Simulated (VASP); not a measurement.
# Cr: single point with LDA

Cr:

```
CELL_PARAMETERS angstrom
2.80161 0.00000 0.00000
-1.40080 2.42626 0.00000
0.00000 0.00000 4.55236
ATOMIC_POSITIONS crystal
Cr 0.33333 0.66667 0.25000
Cr 0.66667 0.33333 0.75000
```

This isn't the form of Cr at room conditions, which is bcc.

| Property | Result |
| --- | --- |
| Program | VASP 6.6.1 |
| Task | single point |
| Functional | LDA |
| Potentials or basis | VASP PAW LDA potentials, release 64 (Cr_sv) |
| Cutoff | 700 eV |
| k mesh | 12 × 12 × 7 |
| Occupations | fermi-dirac, width 0.03 eV |
| Spin | no spin polarisation |

```yaml
Pressure: -45.1 GPa
Band_gap_on_the_k_mesh: zero (bands 14 and 15 overlap by 0.78 eV)
```

Stress tensor (GPa, compression positive):
```
-47.34   0.00   0.00
  0.00 -47.34   0.00
  0.00   0.00 -40.49
```

Levels at points of the mesh, in eV from the Fermi level:
| k point | band 11 | band 12 | band 13 | band 14 | band 15 | band 16 | band 17 | band 18 |
| --- | --- | --- | --- | --- | --- | --- | --- | --- |
| (0.00, 0.00, 0.00) | -0.26 | -0.26 | -0.26 | 0.07 | 0.07 | 0.47 | 0.47 | 0.55 |
| (0.50, 0.00, 0.00) | -2.22 | -0.85 | -0.38 | -0.31 | 0.07 | 1.71 | 1.81 | 1.86 |

Run time: 20 s on 1 thread of Intel(R) Xeon(R) 6975P-C (Granite Rapids), on a shared host, peak memory 0.17 GiB.

Caveat: the stress differs along the axes, from -47 to -40 GPa; the run has no spin polarisation. Spin polarisation is off, so any magnetic state and its effect on volume and gap are missing.
